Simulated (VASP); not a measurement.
# ZrNbTe3 (R32) in VASP: relaxation of cell and atoms with PBE

Aim: the relaxation of cell and atoms of ZrNbTe3 with PBE.

Everything below comes from runs of VASP 6.6.1. Logs are shortened: lines on timing, memory, paths and dates and some standing lists are left out, and cuts for length are marked.

### 1 The cell of the first run

Symmetry: R32, No. 155, trigonal system. Conventional cell: a = 6.443 Å, b = 6.443 Å, c = 11.979 Å, α = 90.00°, β = 90.00°, γ = 120.00°. Within 3.6 Å of Zr (site symmetry 32) lie 6 Te at 2.73 Å. Nb (site symmetry 32) has 12 Te at 3.10 to 4.41 Å and 6 Zr at 4.22 Å within 4.5 Å. Te (site symmetry 2) has 2 Zr at 2.73 Å and 2 Nb at 3.10 to 3.34 Å and 4 Te at 3.23 Å within 3.6 Å.

The cell was generated, and may not be a known phase.

### 2 Relaxation of cell and atoms, PBE

Contents of INCAR:

```
SYSTEM = ZrNbTe3
ALGO = Normal
EDIFF = 1E-7
EDIFFG = -0.08
ENCUT = 500
GGA = PE
GGA_COMPAT = .FALSE.
IBRION = 2
ISIF = 3
ISMEAR = 0
LASPH = .TRUE.
LCHARG = .FALSE.
LREAL = .FALSE.
LWAVE = .FALSE.
NELM = 120
NELMIN = 4
NSW = 36
PREC = Accurate
SIGMA = 0.2
```

Contents of KPOINTS:

```
k-points
0
G
  3 3 3
  0 0 0
```

Contents of POSCAR:

```
ZrNbTe3
1.0
    3.2214009100      1.8598766800      3.9929762900
   -3.2214009100      1.8598766800      3.9929762900
    0.0000000000     -3.7197533600      3.9929762900
Zr Nb Te
1 1 3
Direct
    0.5000000000      0.5000000000      0.5000000000
    0.0000000000      0.0000000000      0.0000000000
    0.5186310600      0.4813689400      0.0000000000
    0.0000000000      0.5186310600      0.4813689400
    0.4813689400      0.0000000000      0.5186310600
```

Potentials or basis: VASP PAW PBE potentials, release 64 (Zr_sv, Nb_sv, Te).

Run with:

```console
> cat potpaw_PBE.64/Zr_sv/POTCAR potpaw_PBE.64/Nb_sv/POTCAR potpaw_PBE.64/Te/POTCAR > POTCAR
> mpirun -np 1 vasp_std > vasp.out
```

OUTCAR:

```text
SYSTEM = ZrNbTe3
   EDIFF = 1E-7
   EDIFFG = -0.08
   ENCUT = 500
   GGA = PE
   IBRION = 2
   ISIF = 3
   ISMEAR = 0
   LASPH = .TRUE.
   LREAL = .FALSE.
   NELM = 120
   NELMIN = 4
   NSW = 36
   PREC = Accurate

 ion  position               nearest neighbor table
   1  0.500  0.500  0.500-   3 2.73   3 2.73   4 2.73   5 2.73   5 2.73   4 2.73
   2  0.000  0.000  0.000-   4 3.10   5 3.10   3 3.10   4 3.34   5 3.34   3 3.34
   3  0.519  0.481  0.000-   1 2.73   1 2.73   2 3.10   5 3.23   4 3.23   5 3.23   4 3.23   2 3.34

   4  0.000  0.519  0.481-   1 2.73   1 2.73   2 3.10   3 3.23   3 3.23   5 3.23   5 3.23   2 3.34

   5  0.481  0.000  0.519-   1 2.73   1 2.73   2 3.10   3 3.23   3 3.23   4 3.23   4 3.23   2 3.34

  LATTYP: Found a trigonal (rhomboedric) cell.
 ALAT       =     5.4571443760
 COS(alpha) =     0.3030707981

  Lattice vectors:

 A1 = (   3.2214009100,   1.8598766800,   3.9929762900)
 A2 = (  -3.2214009100,   1.8598766800,   3.9929762900)
 A3 = (   0.0000000000,  -3.7197533600,   3.9929762900)

Analysis of symmetry for initial positions (statically):
=====================================================================
 Subroutine PRICEL returns:
 Original cell was already a primitive cell.

 Routine SETGRP: Setting up the symmetry group for a
 trigonal (rhombohedral) supercell.

 Subroutine GETGRP returns: Found  6 space group operations
 (whereof  6 operations were pure point group operations)
 out of a pool of 12 trial point group operations.

The static configuration has the point symmetry D_3 .

Analysis of symmetry for dynamics (positions and initial velocities):
=====================================================================
 Subroutine PRICEL returns:
 Original cell was already a primitive cell.

 Routine SETGRP: Setting up the symmetry group for a
 trigonal (rhombohedral) supercell.

 Subroutine GETGRP returns: Found  6 space group operations
 (whereof  6 operations were pure point group operations)
 out of a pool of 12 trial point group operations.

The dynamic configuration has the point symmetry D_3 .

 Subroutine INISYM returns: Found  6 space group operations
 (whereof  6 operations are pure point group operations),
 and found     1 'primitive' translations

----------------------------------------------------------------------------------------

                                     Primitive cell

  volume of cell :     143.5413

  direct lattice vectors                    reciprocal lattice vectors
     3.221400910  1.859876680  3.992976290     0.155211976  0.089611676  0.083479918
    -3.221400910  1.859876680  3.992976290    -0.155211976  0.089611676  0.083479918
     0.000000000 -3.719753360  3.992976290     0.000000000 -0.179223352  0.083479918

  length of vectors
     5.457144376  5.457144376  5.457144373     0.197711676  0.197711676  0.197711676

  position of ions in fractional coordinates (direct lattice)
     0.500000000  0.500000000  0.500000000
     0.000000000  0.000000000  0.000000000
     0.518631060  0.481368940  0.000000000
     0.000000000  0.518631060  0.481368940
     0.481368940  0.000000000  0.518631060

  ion indices of the primitive-cell ions
   primitive index   ion index
                 1           1
                 2           2
                 3           3
                 4           4
                 5           5

----------------------------------------------------------------------------------------

 KPOINTS: k-points

Automatic generation of k-mesh.
 Grid dimensions read from file:
 generate k-points for:    3    3    3

 Generating k-lattice:

  Cartesian coordinates                     Fractional coordinates (reciprocal lattice)
     0.051737325  0.029870559  0.027826639     0.333333333  0.000000000  0.000000000
    -0.051737325  0.029870559  0.027826639     0.000000000  0.333333333  0.000000000
     0.000000000 -0.059741117  0.027826639     0.000000000  0.000000000  0.333333333

  Length of vectors
     0.065903892  0.065903892  0.065903892

  Shift w.r.t. Gamma in fractional coordinates (k-lattice)
     0.000000000  0.000000000  0.000000000

 Subroutine IBZKPT returns following result:
 ===========================================

 Found      6 irreducible k-points:

 Following reciprocal coordinates:
            Coordinates               Weight
  0.000000  0.000000  0.000000      1.000000
  0.333333 -0.000000  0.000000      6.000000
  0.333333  0.333333  0.000000      6.000000
 -0.333333  0.333333  0.000000      6.000000
  0.333333  0.333333  0.333333      2.000000
 -0.333333  0.333333  0.333333      6.000000
   k-points           NKPTS =      6   k-points in BZ     NKDIM =      6   number of bands    NBANDS=     25
   number of dos      NEDOS =    301   number of ions     NIONS =      5
   total plane-waves  NPLWV =  64000
   dimension x,y,z NGX =    40 NGY =   40 NGZ =   40
   dimension x,y,z NGXF=    80 NGYF=   80 NGZF=   80
   ions per type =               1   1   3
   NGX,Y,Z   is equivalent  to a cutoff of  12.19, 12.19, 12.19 a.u.
   NGXF,Y,Z  is equivalent  to a cutoff of  24.37, 24.37, 24.37 a.u.
 SYSTEM =  ZrNbTe3
   PREC   = accura    normal or accurate (medium, high low for compatibility)
   ISTART =      0    job   : 0-new  1-cont  2-samecut
   ICHARG =      2    charge: 1-file 2-atom 10-const
   ISPIN  =      1    spin polarized calculation?
   LNONCOLLINEAR =      F non collinear calculations
   LSORBIT =      F    spin-orbit coupling
   LASPH  =      T    aspherical Exc in radial PAW
   ENCUT  =  500.0 eV  36.75 Ry    6.06 a.u.   9.95  9.95  9.95*2*pi/ulx,y,z
   NELM   =    120;   NELMIN=  4; NELMDL= -5     # of ELM steps
   EDIFF  = 0.1E-06   stopping-criterion for ELM
   LREAL  =      F    real-space projection
   EDIFFG = -.8E-01   stopping-criterion for IOM
   NSW    =     36    number of steps for IOM
   IBRION =      2    ionic relax: 0-MD 1-quasi-New 2-CG
   NFREE  =      1    steps in history (QN), initial steepest desc. (CG)
   ISIF   =      3    stress and relaxation
   ISYM   =      2    0-nonsym 1-usesym 2-fastsym
   POTIM  = 0.5000    time-step for ionic-motion
   TEBEG  =    0.0;   TEEND  =   0.0 temperature during run
   PSTRESS=    0.0 pullay stress
   NELECT =      43.0000    total number of electrons
   NUPDOWN=      -1.0000    fix difference up-down
   EMIN   =  10.00;   EMAX   =-10.00  energy-range for DOS
   EFERMI =   0.00;   METHOD = LEGACY
   ISMEAR =     0;   SIGMA  =   0.20  broadening in eV -4-tet -1-fermi 0-gaus
   EFERMI_NEDOS =   21; number of points for ismear=-14 and -15
   IALGO  =     38    algorithm
   IMIX   =      4    mixing-type and parameters
     AMIX     =   0.40;   BMIX     =  1.00
     AMIX_MAG =   1.60;   BMIX_MAG =  1.00
  volume/ion in A,a.u.               =      28.71       193.73
  Fermi-wavevector in a.u.,A,eV,Ry     =   1.095398  2.070002 16.325592  1.199897
  Thomas-Fermi vector in A             =   2.231721
   LORBIT       =      0    0 simple, 1 ext, 2 COOP (PROOUT), +10 PAW based schemes
   GGA     = PE    functional components
   LHFCALC =     F    Hartree Fock is set to
   AEXX    =    0.0000 exact exchange contribution
   IVDW    =     0    specifies the selected vdW correction
   LEPSILON=     F    determine dielectric tensor
   LRPA    =     F    only Hartree local field effects (RPA)
 conjugate gradient relaxation of ions
 non-spin polarized calculation
 Gauss-broadening in eV      SIGMA  =   0.20
  energy-cutoff  :      500.00
  volume of cell :      143.54
 maximum number of plane-waves:      3652
   NGX = 19   NGY = 19   NGZ = 19

--------------------------------------- Ionic step        1  -------------------------------------------

 number of electron      42.9999998 magnetization

 Free energy of the ion-electron system (eV)
  ---------------------------------------------------
  ext. energy  EPLUGINS =         0.00000000
  ---------------------------------------------------
  free energy    TOTEN  =       -24.93102952 eV

  energy without entropy =      -24.70525687  energy(sigma->0) =      -24.81814319

------------------------ aborting loop because EDIFF is reached ----------------------------------------

  FORCE on cell =-STRESS in cart. coord.  units (eV):
  Direction    XX          YY          ZZ          XY          YZ          ZX
  --------------------------------------------------------------------------------------
  -------------------------------------------------------------------------------------
  Total        3.5330737      3.5330737      6.7930837     -0.0000000     -0.0000000      0.0000000
  in kB       39.4354106     39.4354105     75.8229438     -0.0000000     -0.0000000      0.0000000
  external PRESSURE =      51.5645883 kB  Pullay stress =       0.0000000 kB
[... 98 lines left out ...]
  FREE ENERGIE OF THE ION-ELECTRON SYSTEM (eV)
  ---------------------------------------------------
  free  energy   TOTEN  =       -25.2074886179 eV

  energy  without entropy=      -24.9667580354  energy(sigma->0) =      -25.08712333

 E-fermi :   4.9607     XC(G=0):  -8.6494

 val. band max:        4.9523466254   @ k =   0.3333   0.3333   0.3333
 cond. band min:       4.9996260749   @ k =   0.3333  -0.0000   0.0000
 fundamental gap:      0.0472794495
 Fermi energy:         4.9606773506

 k-point     1 :       0.0000    0.0000    0.0000
  band No.  band energies     occupation
      1     -50.4734      2.00000
      2     -45.4081      2.00000
      3     -26.6410      2.00000
      4     -26.6410      2.00000
      5     -26.5469      2.00000
      6     -23.4063      2.00000
[... 157 lines left out ...]
     24       5.5548      0.00003
     25       5.6656      0.00000

[... ionic steps 4 to 21 ...]

--------------------------------------- Ionic step       22  -------------------------------------------

 number of electron      42.9999993 magnetization

------------------------ aborting loop because EDIFF is reached ----------------------------------------

  FORCE on cell =-STRESS in cart. coord.  units (eV):
  Direction    XX          YY          ZZ          XY          YZ          ZX
  --------------------------------------------------------------------------------------
  -------------------------------------------------------------------------------------
  Total       -0.2887138     -0.2887138      0.2439314      0.0000000     -0.0000000      0.0000000
  in kB       -2.8312171     -2.8312171      2.3920670      0.0000000     -0.0000000      0.0000000
  external PRESSURE =      -1.0901224 kB  Pullay stress =       0.0000000 kB
[... 63 lines left out ...]
  energy  without entropy=      -27.2880901803  energy(sigma->0) =      -27.36356164

--------------------------------------- Ionic step       24  -------------------------------------------

 number of electron      42.9999997 magnetization

 Free energy of the ion-electron system (eV)
  ---------------------------------------------------
  ext. energy  EPLUGINS =         0.00000000
  ---------------------------------------------------
  free energy    TOTEN  =       -27.44235344 eV

  energy without entropy =      -27.29254577  energy(sigma->0) =      -27.36744961

 E-fermi :   6.0302     XC(G=0):  -9.1740

 val. band max:        5.9570407220   @ k =  -0.3333   0.3333   0.3333
 cond. band min:       6.0689292487   @ k =   0.3333   0.3333   0.3333
 fundamental gap:      0.1118885268
 Fermi energy:         6.0302402513

 k-point     1 :       0.0000    0.0000    0.0000
  band No.  band energies     occupation
      1     -49.5164      2.00000
      2     -43.8894      2.00000
      3     -25.6331      2.00000
      4     -25.6331      2.00000
      5     -25.5658      2.00000
      6     -21.9544      2.00000
[... 189 lines left out ...]
  FREE ENERGIE OF THE ION-ELECTRON SYSTEM (eV)
  ---------------------------------------------------
  free  energy   TOTEN  =       -27.4423534399 eV

  energy  without entropy=      -27.2925457724  energy(sigma->0) =      -27.36744961

 reached required accuracy - stopping structural energy minimisation
```

Run time: 12 min. Hardware: 1 thread of Intel Xeon 8481C, shared host; peak memory 0.26 GiB.

Results:

| Property | Result |
| --- | --- |
| Free energy | -27.4424 eV |
| Relaxed volume | 32.77 Å³/atom |
| Relaxed cell | a = 5.565 Å, b = 5.565 Å, c = 5.565 Å, α = 78.96°, β = 78.96°, γ = 78.96° |
| Space group after relaxing (to 0.1 Å) | R32 (No. 155) |
| Energy gained by relaxing | 502.3 meV/atom |
| Ionic steps | 24 |
| Pressure after relaxing | 0.1 GPa |
| Largest force after relaxing | 0.042 eV/Å |
| Band gap on the k mesh | zero (an odd number of electrons rules out a gap without spin polarisation) |

Forces on the atoms (eV/Å):
```
Zr   0.000  0.000  0.000
Nb   0.000  0.000  0.000
Te   0.042  0.000  0.000
Te  -0.021  0.036  0.000
Te  -0.021 -0.036  0.000
```

Step by step:
```
step  energy change (eV)  largest force (eV/Å)  pressure (GPa)  volume (Å³)
   1              0.0000                0.8618            5.16       143.54
   2             -0.2456                0.9518           -2.78       163.55
   3             -0.2765                0.9315           -1.12       158.03
   4             -0.4423                1.0250           -1.03       157.65
   5             -0.8362                0.8931            0.13       156.28
   6              0.6848                2.7125           10.99       152.51
   7             -0.8341                0.8164            0.40       156.01
   8             -0.8481                0.5457            1.37       155.44
   9             -0.9078                0.4665            1.50       156.13
  10             -1.0503                0.1721            2.29       158.20
  11             -0.9865                1.3910            4.98       162.40
  12             -1.1005                0.1244            3.01       159.48
  13             -1.2967                0.1221            2.41       161.91
  14             -1.7516                0.3895            0.71       169.11
  15             -1.9129                1.3315           -1.13       183.14
  16             -1.9579                1.0701           -0.74       179.09
  17             -2.1456                0.6973           -1.28       177.55
  18             -2.4066                0.0042           -2.10       173.72
  19             -2.2620                0.7807           -1.78       165.00
  20             -2.4502                0.3677           -2.30       170.92
  21             -2.5034                0.2416           -0.24       163.80
  22             -2.5036                0.2334           -0.11       163.38
  23             -2.5080                0.1717           -0.04       163.54
  24             -2.5113                0.0420            0.11       163.85
```

Final structure:
```xyz
5
Lattice="3.5383 2.0428 3.7781 -3.5383 2.0428 3.7781 0.0000 -4.0856 3.7781" Properties=species:S:1:pos:R:3 pbc="T T T"
Zr    0.0000    0.0000    5.6672
Nb    3.5383    2.0428    3.7781
Te    0.8616    2.0428    3.7781
Te   -2.1999   -0.2753    3.7781
Te   -2.1999    0.2753    7.5562
```

Caveat: the k points lie up to 0.39 Å⁻¹ apart in the final cell, too coarse for converged energies and pressures of a metal; spin-orbit coupling is left out, which moves the levels of the heavy elements; an odd number of electrons without spin polarisation forces a metal; a magnetic or distorted state may lie lower; the relaxation stopped at a loose force limit of 0.08 eV/Å, so its end isn't a converged minimum.

The gap in the log of VASP goes by the Fermi energy; the results here count the filled bands.